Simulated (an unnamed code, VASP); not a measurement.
LiNbO3: VASP beside the unnamed code

Contents of POSCAR:

```
LiNbO3
1.0
    2.5922312680      1.4966254204      4.5630037653
   -2.5922312680      1.4966254204      4.5630037653
    0.0000000000     -2.9932508408      4.5630037653
Li Nb O
2 2 6
Direct
    0.2500000000      0.2500000000      0.2500000000
    0.7500000000      0.7500000000      0.7500000000
    0.5000000000      0.5000000000      0.5000000000
    0.0000000000      0.0000000000      0.0000000000
    0.1284580543      0.3715419457      0.7500000000
    0.3715419457      0.7500000000      0.1284580543
    0.8715419457      0.6284580543      0.2500000000
    0.2500000000      0.8715419457      0.6284580543
    0.6284580543      0.2500000000      0.8715419457
    0.7500000000      0.1284580543      0.3715419457
```

The input INCAR.step1:

```
PREC     = Accurate       # precision mode
ENCUT    = 520            # plane-wave cutoff, eV
ISMEAR   = 0              # smearing method
SIGMA    = 0.01           # smearing width, eV
LREAL    = F              # projectors in reciprocal space
LASPH    = T              # aspherical terms in the spheres
NELM     = 60             # most SCF steps
NBANDS   = 45             # bands
GGA      = PE             # functional
ALGO     = Normal         # electronic algorithm
EDIFF    = 1E-4           # SCF threshold, eV
LWAVE    = T              # write WAVECAR
LCHARG   = F              # write CHGCAR
```

The input INCAR.step2:

```
PREC     = Accurate       # precision mode
ENCUT    = 520            # plane-wave cutoff, eV
EDIFF    = 1E-6           # SCF threshold, eV
ISMEAR   = 0              # smearing method
SIGMA    = 0.01           # smearing width, eV
LREAL    = F              # projectors in reciprocal space
LASPH    = T              # aspherical terms in the spheres
NELM     = 60             # most SCF steps
ALGO     = Normal         # electronic algorithm
ISIF     = 2              # what is computed and relaxed
LWAVE    = F              # write WAVECAR
LCHARG   = F              # write CHGCAR
METAGGA  = R2SCAN         # meta-GGA
LMIXTAU  = T            
NBANDS   = 45             # bands
ISTART   = 1
```

The input KPOINTS:

```
regular mesh
0
Gamma
  6 6 6
```

Input for the unnamed code:

```yaml
crystal:
  lattice:
    - [2.592231268, 1.4966254204, 4.5630037653]
    - [-2.592231268, 1.4966254204, 4.5630037653]
    - [0.0, -2.9932508408, 4.5630037653]
  atoms:
    - { symbol: Li, position: [0.25, 0.25, 0.25] }
    - { symbol: Li, position: [0.75, 0.75, 0.75] }
    - { symbol: Nb, position: [0.5, 0.5, 0.5] }
    - { symbol: Nb, position: [0.0, 0.0, 0.0] }
    - { symbol: O, position: [0.1284580543, 0.3715419457, 0.75] }
    - { symbol: O, position: [0.3715419457, 0.75, 0.1284580543] }
    - { symbol: O, position: [0.8715419457, 0.6284580543, 0.25] }
    - { symbol: O, position: [0.25, 0.8715419457, 0.6284580543] }
    - { symbol: O, position: [0.6284580543, 0.25, 0.8715419457] }
    - { symbol: O, position: [0.75, 0.1284580543, 0.3715419457] }
kpoints:
  mp_grid: { grid: [6, 6, 6] }
  band_path:
    path:
      - [0.0, 0.0, 0.0]
      - [0.5, 0.5, 0.5]
      - [0.7616144826, 0.2383855174, 0.5]
      - [0.5, -0.2383855174, 0.2383855174]
      - [0.5, 0.0, 0.0]
      - [0.3691927587, -0.3691927587, 0.0]
      - [0.6308072413, 0.0, 0.3691927587]
      - [0.5, 0.0, 0.5]
      - [0.0, 0.151042, -0.151042]
      - [0.0, 0.5, 0.5]
    npoints: 1
hamiltonian:
  xc: r2scan
scf:
  occupations: { method: fixed }
  n_extra_bands: 6
output:
  forces: true
  stress: true
  eigenvalues: true
```

Alike in both runs: task single point; functional r2SCAN; k mesh 6 × 6 × 6; no spin polarisation.

```csv
,VASP,unnamed code
version,VASP 6.6.1,unnamed code
potentials or method,"VASP PAW PBE potentials, release 64 (Li_sv, Nb_sv, O)","plane waves, PAW"
plane-wave cutoff (eV),520,500
occupations,"gaussian, width 0.01 eV",fixed
valence electrons in the cell,68,68
```

```csv
,VASP,unnamed code,unnamed code less VASP
gap on the k mesh at the Fermi level (eV),2.96,2.98,+0.013
```

VASP's potentials were made for PBE, not for r2SCAN.

Noted on VASP's run: the cutoff is under 1.25 times that of the potentials, so the pressure is a little rough.

How long it took:

|  | VASP | unnamed code |
| --- | --- | --- |
| wall time | not given | 5.5 s |
| run on | 1 core | 4 threads |
| processor | Intel Xeon 6975P-C (Granite Rapids) | Arm Neoverse V2 |
| launch command | `mpirun -np 1 vasp_std > vasp.out` | `dft run input.yaml --threads 4 --pin off --max-ram 6451MiB --backend cpu --events-out ev --progress --plain --runs-dir out` |

Each run was timed once on a shared host, so it is rough. A run may also have computed things that aren't shown. The unnamed code was a development build. These times show the scale of the cost.
